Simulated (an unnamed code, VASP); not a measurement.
# Be7Br: VASP beside the unnamed code

```
CELL_PARAMETERS angstrom
0.00000 3.48651 3.48651
3.48651 0.00000 3.48651
3.48651 3.48651 0.00000
ATOMIC_POSITIONS crystal
Be 0.50000 0.00000 0.00000
Be 0.00000 0.50000 0.50000
Be 0.00000 0.50000 0.00000
Be 0.50000 0.00000 0.50000
Be 0.00000 0.00000 0.50000
Be 0.50000 0.50000 0.00000
Be 0.50000 0.50000 0.50000
Br 0.00000 0.00000 0.00000
```

Alike in both runs: task relaxation of cell and atoms; functional PBE; k mesh 10 × 10 × 10; occupations gaussian, width 0.1 eV; no spin polarisation.

|  | VASP | unnamed code |
| --- | --- | --- |
| version | VASP 6.6.1 | unnamed code |
| potentials or method | VASP PAW PBE potentials, release 64 (Be, Br) | scalar-relativistic, plane waves, PAW |
| plane-wave cutoff (eV) | 600 | 420 |
| valence electrons in the cell | 21 | 21 |

|  | VASP | unnamed code | unnamed code less VASP |
| --- | --- | --- | --- |
| gap on the k mesh at the Fermi level, each at its own relaxed structure (eV) | none | none | - |
| relaxed volume (Å³/atom) | 10.55 | 10.53 | -0.018 |
| relaxed length of the cell vector where the two differ most in proportion (Å) | 4.924 | 4.921 | -0.0028 |

A gap of «none» marks a metal or a gap that the smearing closes.

Time and hardware:

|  | VASP | unnamed code |
| --- | --- | --- |
| wall time | not given | 9.6 s |
| run on | 1 core | 1 thread |
| processor | Intel Xeon Platinum 8259CL (Skylake/Cascade Lake) | Intel Xeon 6975P-C (Granite Rapids) |
| launch command | `mpirun -np 1 vasp_std > vasp.out` | `dft run input.yaml --threads 1 --pin off --max-ram 2048MiB --backend cpu --events-out ev --progress --plain --runs-dir out` |

Each run was timed once on a shared host, so it is rough. The unnamed code's time covers its whole relaxation, of 4 steps. The unnamed code was a development build.
